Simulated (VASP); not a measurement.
Set up this calculation in VASP 6.6.1, as the native input.

- Task: relaxation of cell and atoms
- Functional: LDA
- Potentials or basis: VASP PAW LDA potentials, release 64 (Pd, O, S)
- Cutoff: 600 eV
- k mesh: 12 × 12 × 1
- Occupations: fermi-dirac, width 0.02 eV
- Spin: no spin polarisation
- Dipole correction: yes
- Further INCAR settings: ALGO = Normal; EDIFF = 1e-07; IBRION = 2; EDIFFG = -0.005; NSW = 80; ISIF = 3

The structure of PdSO lies in POSCAR:

```
PdSO
1.0
    3.3295148503      0.0000000000      0.0000000000
   -1.6647574251      2.8834444426      0.0000000000
    0.0000000000      0.0000000000     29.1641312776
Pd O S
1 1 1
Direct
    0.0000000000      0.0000000000      0.3118369550
    0.3333333333      0.6666666667      0.3449459640
    0.6666666667      0.3333333333      0.2690118439
```

These files were run (other wordings do the same):

INCAR

```
SYSTEM = PdSO
  ALGO = Normal
  DIPOL = 0.5 0.5 0.309
  EDIFF = 1E-7
  EDIFFG = -0.005
  ENCUT = 600
  IBRION = 2
  IDIPOL = 3
  ISIF = 3
  ISMEAR = -1
  LASPH = .True.
  LCHARG = .False.
  LDIPOL = .True.
  LREAL = .False.
  LWAVE = .False.
  NELM = 60
  NSW = 80
  PREC = Accurate
  SIGMA = 0.02
```

KPOINTS

```
k-points
0
Gamma
  12 12 1
  0 0 0
```

Potentials or basis: VASP PAW LDA potentials, release 64 (Pd, O, S).

Launch:

```sh
$ cat potpaw_LDA.64/Pd/POTCAR potpaw_LDA.64/O/POTCAR potpaw_LDA.64/S/POTCAR > POTCAR
$ mpirun -np 1 vasp_std > vasp.out
```

Results of the run:

```
Relaxed cell                          : a = 3.257 Å, b = 3.257 Å, c = 22.113 Å, α = 90.00°, β = 90.00°, γ = 120.00°
Space group after relaxing (to 0.1 Å) : P3m1 (No. 156)
Energy gained by relaxing             : 29.7 meV/atom
Ionic steps                           : 45
Largest force after relaxing          : 0.005 eV/Å
Band gap on the k mesh                : 0.80 eV (least direct gap 1.32 eV)
```

Caveat: the relaxation moved the vacuum too, so the length across it says nothing of the material.

Run time: 46 min on 1 thread of Intel(R) Xeon(R) 6975P-C (Granite Rapids), with other jobs on the host, peak memory 0.49 GiB.
